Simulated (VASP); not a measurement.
# Zr5Cl (F-43m) in VASP: further runs

The runs below take Zr5Cl through single point, with PBE.

All numbers are computed with VASP 6.6.1; they aren't measurements. Logs are shortened: lines on timing, memory, paths and dates and some standing lists are left out, and cuts for length are marked.

### Step 1. The cell of the first run

The structure is cubic, space group F-43m (No. 216). Conventional cell: a = 8.319 Å, b = 8.319 Å, c = 8.319 Å, α = 90.00°, β = 90.00°, γ = 90.00°. Zr (site symmetry -43m) has 12 Zr at 3.44 Å and 4 Cl at 3.60 Å within 4.5 Å. Zr (site symmetry 3m) has 9 Zr at 2.83 to 3.44 Å and 3 Cl at 3.46 Å within 3.7 Å. Cl (site symmetry -43m) has 16 Zr at 3.46 to 3.60 Å within 4.5 Å.

The cell was generated, and may not be a known phase.

### Step 2. Single point, PBE

File INCAR:

```
PREC = Accurate
ENCUT = 500
EDIFF = 1E-6
ISMEAR = 0
SIGMA = 0.2
LREAL = False
LASPH = True
NELM = 120
ALGO = Normal
ISIF = 2
LWAVE = False
LCHARG = False
GGA = PE
NBANDS = 42
GGA_COMPAT = False
```

File KPOINTS:

```
Automatic mesh
0
Gamma
  4 4 4
```

File POSCAR:

```
Zr5Cl
1.0
    0.0000000000      4.1593659092      4.1593659092
    4.1593659092      0.0000000000      4.1593659092
    4.1593659092      4.1593659092      0.0000000000
Zr Cl
5 1
Direct
    0.2500000000      0.2500000000      0.2500000000
    0.6203817523      0.6203817523      0.6203817523
    0.6203817523      0.6203817523      0.1388547432
    0.6203817523      0.1388547432      0.6203817523
    0.1388547432      0.6203817523      0.6203817523
    0.0000000000      0.0000000000      0.0000000000
```

Potentials or basis: VASP PAW PBE potentials, release 64 (Zr_sv, Cl).

On the command line:

```bash
cat potpaw_PBE.64/Zr_sv/POTCAR potpaw_PBE.64/Cl/POTCAR > POTCAR
mpirun -np 1 vasp_std > vasp.out
```

OUTCAR:

```text
PREC = Accurate
   ENCUT = 500
   EDIFF = 1E-6
   ISMEAR = 0
   LREAL = False
   LASPH = True
   NELM = 120
   ISIF = 2
   GGA = PE

 ion  position               nearest neighbor table
   1  0.250  0.250  0.250-   3 3.44   3 3.44   4 3.44   5 3.44   5 3.44   4 3.44   2 3.44   2 3.44
                             2 3.44   3 3.44   4 3.44   5 3.44
   2  0.620  0.620  0.620-   3 2.83   4 2.83   5 2.83   5 3.05   4 3.05   3 3.05   1 3.44   1 3.44
                             1 3.44
   3  0.620  0.620  0.139-   2 2.83   4 2.83   5 2.83   4 3.05   5 3.05   2 3.05   1 3.44   1 3.44
                             1 3.44
   4  0.620  0.139  0.620-   2 2.83   3 2.83   5 2.83   5 3.05   3 3.05   2 3.05   1 3.44   1 3.44
                             1 3.44
   5  0.139  0.620  0.620-   2 2.83   3 2.83   4 2.83   4 3.05   3 3.05   2 3.05   1 3.44   1 3.44
                             1 3.44
   6  0.000  0.000  0.000-

  LATTYP: Found a face centered cubic cell.
 ALAT       =     8.3187318184

  Lattice vectors:

 A1 = (   0.0000000000,   4.1593659092,   4.1593659092)
 A2 = (   4.1593659092,   0.0000000000,   4.1593659092)
 A3 = (   4.1593659092,   4.1593659092,   0.0000000000)

Analysis of symmetry for initial positions (statically):
=====================================================================
 Subroutine PRICEL returns:
 Original cell was already a primitive cell.

 Routine SETGRP: Setting up the symmetry group for a
 face centered cubic supercell.

 Subroutine GETGRP returns: Found 24 space group operations
 (whereof 24 operations were pure point group operations)
 out of a pool of 48 trial point group operations.

The static configuration has the point symmetry T_d .

Analysis of symmetry for dynamics (positions and initial velocities):
=====================================================================
 Subroutine PRICEL returns:
 Original cell was already a primitive cell.

 Routine SETGRP: Setting up the symmetry group for a
 face centered cubic supercell.

 Subroutine GETGRP returns: Found 24 space group operations
 (whereof 24 operations were pure point group operations)
 out of a pool of 48 trial point group operations.

The dynamic configuration has the point symmetry T_d .

 Subroutine INISYM returns: Found 24 space group operations
 (whereof 24 operations are pure point group operations),
 and found     1 'primitive' translations

----------------------------------------------------------------------------------------

                                     Primitive cell

  volume of cell :     143.9168

  direct lattice vectors                    reciprocal lattice vectors
     0.000000000  4.159365909  4.159365909    -0.120210631  0.120210631  0.120210631
     4.159365909  0.000000000  4.159365909     0.120210631 -0.120210631  0.120210631
     4.159365909  4.159365909  0.000000000     0.120210631  0.120210631 -0.120210631

  length of vectors
     5.882231680  5.882231680  5.882231680     0.208210920  0.208210920  0.208210920

  position of ions in fractional coordinates (direct lattice)
     0.250000000  0.250000000  0.250000000
     0.620381752  0.620381752  0.620381752
     0.620381752  0.620381752  0.138854743
     0.620381752  0.138854743  0.620381752
     0.138854743  0.620381752  0.620381752
     0.000000000  0.000000000  0.000000000

  ion indices of the primitive-cell ions
   primitive index   ion index
                 1           1
                 2           2
                 3           3
                 4           4
                 5           5
                 6           6

----------------------------------------------------------------------------------------

 KPOINTS: Automatic mesh

Automatic generation of k-mesh.
 Grid dimensions read from file:
 generate k-points for:    4    4    4

 Generating k-lattice:

  Cartesian coordinates                     Fractional coordinates (reciprocal lattice)
    -0.030052658  0.030052658  0.030052658     0.250000000  0.000000000  0.000000000
     0.030052658 -0.030052658  0.030052658     0.000000000  0.250000000  0.000000000
     0.030052658  0.030052658 -0.030052658     0.000000000  0.000000000  0.250000000

  Length of vectors
     0.052052730  0.052052730  0.052052730

  Shift w.r.t. Gamma in fractional coordinates (k-lattice)
     0.000000000  0.000000000  0.000000000

 Subroutine IBZKPT returns following result:
 ===========================================

 Found      8 irreducible k-points:

 Following reciprocal coordinates:
            Coordinates               Weight
  0.000000  0.000000  0.000000      1.000000
  0.250000  0.000000  0.000000      8.000000
  0.500000  0.000000  0.000000      4.000000
  0.250000  0.250000  0.000000      6.000000
  0.500000  0.250000  0.000000     24.000000
 -0.250000  0.250000  0.000000     12.000000
  0.500000  0.500000  0.000000      3.000000
 -0.250000  0.500000  0.250000      6.000000
   k-points           NKPTS =      8   k-points in BZ     NKDIM =      8   number of bands    NBANDS=     42
   number of dos      NEDOS =    301   number of ions     NIONS =      6
   total plane-waves  NPLWV = 110592
   dimension x,y,z NGX =    48 NGY =   48 NGZ =   48
   dimension x,y,z NGXF=    96 NGYF=   96 NGZF=   96
   ions per type =               5   1
   NGX,Y,Z   is equivalent  to a cutoff of  13.57, 13.57, 13.57 a.u.
   NGXF,Y,Z  is equivalent  to a cutoff of  27.13, 27.13, 27.13 a.u.
 SYSTEM =  unknown system
   PREC   = accura    normal or accurate (medium, high low for compatibility)
   ISTART =      0    job   : 0-new  1-cont  2-samecut
   ICHARG =      2    charge: 1-file 2-atom 10-const
   ISPIN  =      1    spin polarized calculation?
   LNONCOLLINEAR =      F non collinear calculations
   LSORBIT =      F    spin-orbit coupling
   LASPH  =      T    aspherical Exc in radial PAW
   ENCUT  =  500.0 eV  36.75 Ry    6.06 a.u.  10.72 10.72 10.72*2*pi/ulx,y,z
   NELM   =    120;   NELMIN=  2; NELMDL= -5     # of ELM steps
   EDIFF  = 0.1E-05   stopping-criterion for ELM
   LREAL  =      F    real-space projection
   EDIFFG = 0.1E-04   stopping-criterion for IOM
   NSW    =      0    number of steps for IOM
   IBRION =     -1    ionic relax: 0-MD 1-quasi-New 2-CG
   NFREE  =      0    steps in history (QN), initial steepest desc. (CG)
   ISIF   =      2    stress and relaxation
   ISYM   =      2    0-nonsym 1-usesym 2-fastsym
   POTIM  = 0.5000    time-step for ionic-motion
   TEBEG  =    0.0;   TEEND  =   0.0 temperature during run
   PSTRESS=    0.0 pullay stress
   NELECT =      67.0000    total number of electrons
   NUPDOWN=      -1.0000    fix difference up-down
   EMIN   =  10.00;   EMAX   =-10.00  energy-range for DOS
   EFERMI =   0.00;   METHOD = LEGACY
   ISMEAR =     0;   SIGMA  =   0.20  broadening in eV -4-tet -1-fermi 0-gaus
   EFERMI_NEDOS =   21; number of points for ismear=-14 and -15
   IALGO  =     38    algorithm
   IMIX   =      4    mixing-type and parameters
     AMIX     =   0.40;   BMIX     =  1.00
     AMIX_MAG =   1.60;   BMIX_MAG =  1.00
  volume/ion in A,a.u.               =      23.99       161.87
  Fermi-wavevector in a.u.,A,eV,Ry     =   1.268808  2.397700 21.903668  1.609874
  Thomas-Fermi vector in A             =   2.401883
   LORBIT       =      0    0 simple, 1 ext, 2 COOP (PROOUT), +10 PAW based schemes
   GGA     = PE    functional components
   LHFCALC =     F    Hartree Fock is set to
   AEXX    =    0.0000 exact exchange contribution
   IVDW    =     0    specifies the selected vdW correction
   LEPSILON=     F    determine dielectric tensor
   LRPA    =     F    only Hartree local field effects (RPA)
 non-spin polarized calculation
 Gauss-broadening in eV      SIGMA  =   0.20
  energy-cutoff  :      500.00
  volume of cell :      143.92
 maximum number of plane-waves:      3695
 NGX is ok and might be reduce to    48

 number of electron      67.0000001 magnetization

 Free energy of the ion-electron system (eV)
  ---------------------------------------------------
  ext. energy  EPLUGINS =         0.00000000
  ---------------------------------------------------
  free energy    TOTEN  =       -41.86976074 eV

  energy without entropy =      -41.72359568  energy(sigma->0) =      -41.79667821

 E-fermi :   7.7989     XC(G=0): -10.5430

 val. band max:        7.7077563127   @ k =  -0.2500   0.2500   0.0000
 cond. band min:       7.8283043295   @ k =  -0.2500   0.5000   0.2500
 fundamental gap:      0.1205480167
 Fermi energy:         7.7988513010

 k-point     1 :       0.0000    0.0000    0.0000
  band No.  band energies     occupation
      1     -41.3275      2.00000
      2     -40.7745      2.00000
      3     -40.5028      2.00000
      4     -40.5028      2.00000
      5     -40.5028      2.00000
      6     -19.8772      2.00000
[... 34 lines left out ...]
     41      11.4146      0.00000
     42      11.4593      0.00000

 k-point     2 :       0.2500    0.0000    0.0000
  band No.  band energies     occupation
      1     -41.3270      2.00000
      2     -40.7518      2.00000
      3     -40.5274      2.00000
      4     -40.5028      2.00000
      5     -40.5028      2.00000
      6     -19.7496      2.00000
[... 34 lines left out ...]
     41      10.6802      0.00000
     42      10.6805      0.00000

 k-point     3 :       0.5000    0.0000    0.0000
  band No.  band energies     occupation
      1     -41.3265      2.00000
      2     -40.7226      2.00000
      3     -40.5587      2.00000
      4     -40.5029      2.00000
      5     -40.5029      2.00000
      6     -19.6136      2.00000
[... 177 lines left out ...]
      4     -40.5031      2.00000
      5     -40.5031      2.00000
      6     -19.4083      2.00000
[... 34 lines left out ...]
     41       9.3269      0.00000
     42       9.3269      0.00000

 k-point     8 :      -0.2500    0.5000    0.2500
  band No.  band energies     occupation
      1     -41.3262      2.00000
      2     -40.6939      2.00000
      3     -40.5886      2.00000
      4     -40.5031      2.00000
      5     -40.5030      2.00000
      6     -19.3984      2.00000
[... 34 lines left out ...]
     41       9.3423      0.00000
     42       9.7451      0.00000

------------------------ aborting loop because EDIFF is reached ----------------------------------------

  FORCE on cell =-STRESS in cart. coord.  units (eV):
  Direction    XX          YY          ZZ          XY          YZ          ZX
  --------------------------------------------------------------------------------------
  -------------------------------------------------------------------------------------
  Total        0.1172929      0.1172929      0.1172929     -0.0000000     -0.0000000      0.0000000
  in kB        1.3057833      1.3057833      1.3057833     -0.0000000     -0.0000000      0.0000000
  external PRESSURE =       1.3057833 kB  Pullay stress =       0.0000000 kB

 VOLUME and BASIS-vectors are now :
 -----------------------------------------------------------------------------
  energy-cutoff  :      500.00
  volume of cell :      143.92
      direct lattice vectors                 reciprocal lattice vectors
     0.000000000  4.159365909  4.159365909    -0.120210631  0.120210631  0.120210631
     4.159365909  0.000000000  4.159365909     0.120210631 -0.120210631  0.120210631
     4.159365909  4.159365909  0.000000000     0.120210631  0.120210631 -0.120210631

 POSITION                                       TOTAL-FORCE (eV/Angst)
 -----------------------------------------------------------------------------------
      2.07968      2.07968      2.07968        -0.000000      0.000000     -0.000000
      5.16079      5.16079      5.16079         0.026955      0.026955      0.026955
      3.15794      3.15794      5.16079        -0.026955     -0.026955      0.026955
      3.15794      5.16079      3.15794        -0.026955      0.026955     -0.026955
      5.16079      3.15794      3.15794         0.026955     -0.026955     -0.026955
      0.00000      0.00000      0.00000        -0.000000      0.000000     -0.000000
 -----------------------------------------------------------------------------------
    total drift:                               -0.000002     -0.000002     -0.000002

  FREE ENERGIE OF THE ION-ELECTRON SYSTEM (eV)
  ---------------------------------------------------
  free  energy   TOTEN  =       -41.8697607365 eV

  energy  without entropy=      -41.7235956815  energy(sigma->0) =      -41.79667821
```

Run time: 64 s. Hardware: 1 thread of Intel Xeon (Emerald Rapids), shared host; peak memory 0.32 GiB.

Results:

```yaml
Free_energy: -41.8698 eV
Pressure: 0.1 GPa
Largest_force: 0.047 eV/Å
Band_gap_on_the_k_mesh: zero (an odd number of electrons rules out a gap without spin polarisation)
```

Forces on the atoms (eV/Å):
```
Zr   0.000  0.000  0.000
Zr   0.027  0.027  0.027
Zr  -0.027 -0.027  0.027
Zr  -0.027  0.027 -0.027
Zr   0.027 -0.027 -0.027
Cl   0.000  0.000  0.000
```

[end of part 1 of 2]

The gap in the log of VASP goes by the Fermi energy; the results here count the filled bands.